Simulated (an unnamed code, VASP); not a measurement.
## PtPb in VASP and in the unnamed code

INCAR

```
PREC     = Accurate       # precision mode
ENCUT    = 430            # plane-wave cutoff, eV
EDIFF    = 1E-8           # SCF threshold, eV
ISMEAR   = -1             # smearing method
SIGMA    = 0.05           # smearing width, eV
LREAL    = False          # projectors in reciprocal space
LASPH    = True           # aspherical terms in the spheres
NELM     = 120            # most SCF steps
ALGO     = Normal         # electronic algorithm
ISIF     = 2              # what is computed and relaxed
LWAVE    = False          # write WAVECAR
LCHARG   = False          # write CHGCAR
GGA      = CA             # functional
LEFG     = True         
NBANDS   = 40             # bands
GGA_COMPAT= False
```

File KPOINTS:

```
regular mesh
0
Gamma
  10 10 7
```

POSCAR

```
PtPb
1.0
    4.3333553933      0.0000000000      0.0000000000
   -2.1666776967      3.7527958542      0.0000000000
    0.0000000000      0.0000000000      5.5630075591
Pt Pb
2 2
Direct
    0.3333333333      0.6666666667      0.2500000000
    0.6666666667      0.3333333333      0.7500000000
    0.0000000000      0.0000000000      0.0000000000
    0.0000000000      0.0000000000      0.5000000000
```

Input for the unnamed code:

```yaml
crystal:
  lattice:
    - [4.3333553933, 0.0, 0.0]
    - [-2.1666776967, 3.7527958542, 0.0]
    - [0.0, 0.0, 5.5630075591]
  atoms:
    - { symbol: Pt, position: [0.3333333333, 0.6666666667, 0.25] }
    - { symbol: Pt, position: [0.6666666667, 0.3333333333, 0.75] }
    - { symbol: Pb, position: [0.0, 0.0, 0.0] }
    - { symbol: Pb, position: [0.0, 0.0, 0.5] }
kpoints:
  mp_grid: { grid: [10, 10, 7] }
scf:
  occupations: { method: fermi_dirac, width: 0.05 }
hamiltonian:
  xc: lda
  pseudopotentials: { kind: paw }
output:
  forces: true
  stress: true
  eigenvalues: true
  efg: { contact_densities: true }
  write_density: true
  write_potential: true
  elf: true
  volumetric_format: npy
```

Change from the starting cell: volume scaled by 1.06, PAW files.

Alike in both runs: task electric field gradients; functional LDA; k mesh 10 × 10 × 7; occupations fermi-dirac, width 0.05 eV; no spin polarisation.

|  | VASP | unnamed code |
| --- | --- | --- |
| version | VASP 6.6.1 | unnamed code |
| potentials or method | VASP PAW LDA potentials, release 64 (Pt_sv_GW, Pb_d) | PAW with the unnamed code's default frozen-core files, scalar-relativistic |
| plane-wave cutoff (eV) | 430 | 420 |
| valence electrons in the cell | 64 | 64 |

|  | VASP | unnamed code | unnamed code less VASP |
| --- | --- | --- | --- |
| size of Vzz on the site where it differs most (V/Å²) | 6.8 | 71.0 | +64.19 |

LDA's correlation is that of Perdew and Zunger in VASP and of Perdew and Wang (1992) in the unnamed code. One of these differences is far larger than is usual between the two programs; its cause wasn't traced.

Neither program's run includes spin-orbit coupling.

Cost of the runs:

|  | VASP | unnamed code |
| --- | --- | --- |
| wall time | not given | 17 s |
| run on | 1 core | 1 thread |
| processor | AMD EPYC 7R13 (Zen 3) | Arm Neoverse V1 |
| launch command | `mpirun -np 1 vasp_std > vasp.out` | `dft run input.yaml --threads 1 --pin off --max-ram 4096MiB --backend cpu --events-out ev --progress --plain --runs-dir out` |

Each run was timed once on a host shared with other jobs, which can slow it. A run may also have computed things that aren't shown. The unnamed code was a development build. These times show the scale of the cost.
